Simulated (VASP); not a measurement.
A run of VASP 6.6.1 is set up as follows.

Contents of INCAR:

```
ALGO     = Normal         # electronic algorithm
EDIFF    = 1E-6           # SCF threshold, eV
ENCUT    = 600            # plane-wave cutoff, eV
GGA      = CA             # functional
GGA_COMPAT= False        
ISIF     = 2              # what is computed and relaxed
ISMEAR   = 0              # smearing method
LASPH    = True           # aspherical terms in the spheres
LCHARG   = False          # write CHGCAR
LREAL    = False          # projectors in reciprocal space
LWAVE    = False          # write WAVECAR
NBANDS   = 16             # bands
NELM     = 120            # most SCF steps
PREC     = Accurate       # precision mode
SIGMA    = 0.02           # smearing width, eV
```

KPOINTS

```
k-points
0
Gamma
  9 9 4
```

The input POSCAR:

```
BN
1.0
    2.5226925573      0.0000000000      0.0000000000
   -1.2613462786      2.1847158405      0.0000000000
    0.0000000000      0.0000000000      4.1743817631
B N
2 2
Direct
    0.6666666667      0.3333333333      0.9997143243
    0.3333333333      0.6666666667      0.4997143243
    0.6666666667      0.3333333333      0.6252856757
    0.3333333333      0.6666666667      0.1252856757
```

Potentials or basis: VASP PAW LDA potentials, release 64 (B, N).

The run is started by

```console
$ cat potpaw_LDA.64/B/POTCAR potpaw_LDA.64/N/POTCAR > POTCAR
$ mpirun -np 1 vasp_std > vasp.out
```

Q: Predict the largest force.

A: 0.005 eV/Å.

Q: Estimate the band gap on the k mesh.

A: 4.91 eV (least direct gap 8.28 eV).

Forces in eV/Å, atoms in the order of the input:
```
B    0.000  0.000 -0.005
B    0.000  0.000 -0.005
N    0.000  0.000  0.005
N    0.000  0.000  0.005
```

A k mesh can miss the band edges.

Time and hardware: the LDA single point behind this (4 atoms in its input) took 12 s on one MPI rank of Intel Xeon 8481C. The host was shared, so the time is rough.
